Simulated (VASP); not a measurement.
**Al3Cu: single point with PBE**

The system is Al3Cu.

```
Al Cu
1.0
     2.76264   -3.90696    0.00000
     2.76264    3.90696    0.00000
     0.00000    0.00000    2.76264
Al Cu
3 1
Direct
  0.00000 0.50000 0.00000
  0.50000 0.00000 0.00000
  0.50000 0.50000 0.50000
  0.00000 0.00000 0.50000
```

```json
{
  "Program": "VASP 6.6.1",
  "Task": "single point",
  "Functional": "PBE",
  "Potentials or basis": "VASP PAW PBE potentials, release 64 (Al, Cu)",
  "Cutoff": "520 eV",
  "k mesh": "4 × 4 × 6",
  "Occupations": "gaussian, width 0.1 eV",
  "Spin": "no spin polarisation"
}
```

| Property | Result |
| --- | --- |
| Pressure | 2.0 GPa |
| Band gap on the k mesh | zero (band 10 reaches 11.25 eV, above the bottom of band 11 at 6.42 eV) |

Stress tensor (GPa, compression positive):
```
-1.20  0.00  0.00
 0.00  2.52  0.00
 0.00  0.00  4.83
```

Levels at points of the mesh, in eV from the Fermi level:
| k point | band 7 | band 8 | band 9 | band 10 | band 11 | band 12 | band 13 | band 14 |
| --- | --- | --- | --- | --- | --- | --- | --- | --- |
| (0.00, 0.00, 0.00) | -3.19 | -3.16 | -2.46 | -2.21 | -1.99 | 0.17 | 6.77 | 6.81 |
| (0.50, 0.00, 0.00) | -3.19 | -3.16 | -2.85 | 0.02 | 0.97 | 4.05 | 4.70 | 5.18 |
| (0.50, 0.50, 0.00) | -3.23 | -3.20 | -3.16 | 2.24 | 2.77 | 3.65 | 4.32 | 7.82 |
| (0.00, 0.00, 0.50) | -2.53 | -0.37 | 0.22 | 0.28 | 0.31 | 0.33 | 1.87 | 2.02 |
| (0.50, 0.00, 0.50) | -3.57 | -3.11 | -2.17 | -0.16 | 0.20 | 0.64 | 1.20 | 4.55 |
| (0.50, 0.50, 0.50) | -3.55 | -2.46 | -2.34 | -2.05 | -1.99 | 0.16 | 0.24 | 6.38 |

It took 53 s on 1 thread of Intel Xeon 8259CL (shared host), peak memory 0.18 GiB.

Caveat: the k points lie up to 0.38 Å⁻¹ apart.
